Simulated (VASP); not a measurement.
Set up this calculation in VASP 6.6.1, as the native input.

```
Task                   : single point
Functional             : LDA
Potentials or basis    : VASP PAW LDA potentials, release 64 (In_d, P)
Cutoff                 : 500 eV
k mesh                 : 8 × 8 × 8
Occupations            : gaussian, width 0.01 eV
Spin                   : no spin polarisation
Dipole correction      : no
Further INCAR settings : ALGO = Normal; EDIFF = 1e-06; NBANDS = 16
```

The structure of InP lies in POSCAR:

```
InP
1.0
   -0.0145682969      2.9063752399      2.9063752399
    2.9063752399     -0.0145682969      2.9063752399
    2.9063752399      2.9063752399     -0.0145682969
In P
1 1
Direct
    0.0004249550      0.0004249550      0.0004249550
    0.7495750450      0.7495750450      0.7495750450
```

This cell differs from its parent crystal: equal xy, yz and zx engineering shears of -0.5 %.

The input as run:

INCAR

```
SYSTEM = InP
PREC = Accurate
ENCUT = 500
EDIFF = 1E-6
ISMEAR = 0
SIGMA = 0.01
LREAL = .FALSE.
LASPH = .TRUE.
NELM = 120
ALGO = Normal
ISIF = 2
LWAVE = .FALSE.
LCHARG = .FALSE.
GGA = CA
NBANDS = 16
GGA_COMPAT = .FALSE.
```

KPOINTS

```
Automatic mesh
0
G
  8 8 8
  0 0 0
```

Potentials or basis: VASP PAW LDA potentials, release 64 (In_d, P).

The run is started by

```sh
$ cat potpaw_LDA.64/In_d/POTCAR potpaw_LDA.64/P/POTCAR > POTCAR
$ mpirun -np 1 vasp_std > vasp.out
```

It gave:

```yaml
Pressure: 0.0 GPa
Band_gap_on_the_k_mesh: 0.57 eV
```

Caveat: the cell differs from its parent crystal (equal xy, yz and zx engineering shears of -0.5 %); semilocal functionals underestimate gaps, and a narrow one can read as zero; spin-orbit coupling is left out, which moves the levels of the heavy elements.

Run time: 47 s on 1 thread of Intel(R) Xeon(R) Platinum 8259CL CPU @ 2.50GHz (Skylake/Cascade Lake) (shared host), peak memory 0.18 GiB.
